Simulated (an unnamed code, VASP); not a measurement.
**One calculation of Bi2Se3, two programs**

```
Se Bi
1.0
     4.10053    0.00000    0.00000
    -2.05027    3.55117    0.00000
     0.00000    0.00000   26.87000
Se Bi
3 2
Direct
  0.33333 0.66667 0.45684
  0.66667 0.33333 0.58829
  0.00000 0.00000 0.71949
  0.00000 0.00000 0.51578
  0.33333 0.66667 0.66109
```

Alike in both runs: task single point; functional r2SCAN; dispersion rVV10; k mesh 12 × 12 × 1; occupations gaussian, width 0.04 eV; no spin polarisation.

|  | VASP | unnamed code |
| --- | --- | --- |
| version | VASP 6.6.1 | unnamed code |
| potentials or method | VASP PAW PBE potentials, release 64 (Se, Bi_d) | scalar-relativistic, plane waves, PAW |
| plane-wave cutoff (eV) | 440 | 500 |
| valence electrons in the cell | 48 | 78 |

The unnamed code gave:

| Property | Result |
| --- | --- |
| gap on the k mesh at the Fermi level (eV) | 1.29 |
| least direct gap on the mesh (eV) | 1.59 |
| rms of the force components (eV/Å) | 0.039 |

Task: What did VASP give for the same quantities?

Result: gap on the k mesh at the Fermi level (eV): 1.29; least direct gap on the mesh (eV): 1.59; rms of the force components (eV/Å): 0.033.

VASP's potentials were made for PBE, not for r2SCAN. VASP's potentials hold 48 valence electrons a cell and the unnamed code's 78, so a difference there can come from the potentials and not from the codes. The unnamed code's warnings: xc potential rough in thin density.

Spin-orbit coupling is off throughout.

Time and hardware:

- unnamed code: 60 s of wall time on 8 threads of an AMD EPYC (Zen 3), started by `dft run input.yaml --threads 8 --pin off --max-ram 22528MiB --backend cpu --events-out ev --progress --plain --runs-dir out`.

Each run was timed once on a host shared with other jobs, which can slow it. A time includes anything else that the run computed. The unnamed code was a development build.
